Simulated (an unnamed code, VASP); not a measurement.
**Two plane-wave programs on AlNi**

INCAR

```
SYSTEM = AlNi
PREC = Accurate
ENCUT = 600
EDIFF = 1E-6
ISMEAR = 0
SIGMA = 0.1
LREAL = .False.
LASPH = .True.
NELM = 60
ALGO = Fast
ISIF = 3
LWAVE = .False.
LCHARG = .False.
GGA = PE
IBRION = 2
NSW = 100
EDIFFG = -0.01
```

File KPOINTS:

```
Automatic mesh
0
Gamma
  22 22 12
  0 0 0
```

Contents of POSCAR:

```
AlNi
1.0
    2.5813902102      0.0000000000      0.0000000000
    0.0000000000      2.5813902102      0.0000000000
    0.0000000000      0.0000000000      4.6444484213
Al Ni
1 1
Direct
    0.0000000000      0.0000000000      0.5000000000
    0.0000000000      0.0000000000      0.0000000000
```

Input for the unnamed code:

```yaml
crystal:
  lattice:
    - [2.5813902102, 0.0, 0.0]
    - [0.0, 2.5813902102, 0.0]
    - [0.0, 0.0, 4.6444484213]
  atoms:
    - { symbol: Al, position: [0.0, 0.0, 0.5] }
    - { symbol: Ni, position: [0.0, 0.0, 0.0] }
basis:
  ecutwfc: 420
kpoints:
  mp_grid: { grid: [22, 22, 12] }
hamiltonian:
  xc: pbe
scf:
  occupations: { method: gaussian, width: 0.1 }
output:
  forces: true
  stress: true
  eigenvalues: true
relax:
  adjacent_minimum: "off"
  f_tol: 0.01
  max_steps: 80
  cell: { stress_tol: 0.05 }
```

Alike in both runs: task relaxation of cell and atoms; functional PBE; k mesh 22 × 22 × 12; occupations gaussian, width 0.1 eV; no spin polarisation.

|  | VASP | unnamed code |
| --- | --- | --- |
| version | VASP 6.6.1 | unnamed code |
| potentials or method | VASP PAW PBE potentials, release 64 (Al, Ni) | scalar-relativistic, plane waves, PAW |
| plane-wave cutoff (eV) | 600 | 420 |
| valence electrons in the cell | 13 | 21 |

The unnamed code gave:

```
gap on the k mesh at the Fermi level, each at its own relaxed structure (eV)  : none
relaxed volume (Å³/atom)                                                      : 15.52
relaxed length of the cell vector where the two differ most in proportion (Å) : 2.588
```

Problem. Which values does VASP return?

Solution. gap on the k mesh at the Fermi level, each at its own relaxed structure (eV): none; relaxed volume (Å³/atom): 15.51; relaxed length of the cell vector where the two differ most in proportion (Å): 2.587.

A gap of «none» marks a metal or a gap that the smearing closes. VASP's potentials hold 13 valence electrons a cell and the unnamed code's 21, so a difference there can come from the potentials and not from the codes.

Time and hardware:

|  | unnamed code | VASP |
| --- | --- | --- |
| wall time | 71 s | not given |
| run on | 1 thread | 1 core |
| processor | Intel Xeon at 2.7 GHz | Intel Xeon Platinum 8488C (Sapphire Rapids) |
| launch command | `dft run input.yaml --threads 1 --pin off --max-ram 2560MiB --backend cpu --events-out ev --progress --plain --runs-dir out` | `mpirun -np 1 vasp_std > vasp.out` |

Each run was timed once on a host shared with other jobs, which can slow it. The unnamed code's time covers its whole relaxation, of 5 steps. The unnamed code was a development build.
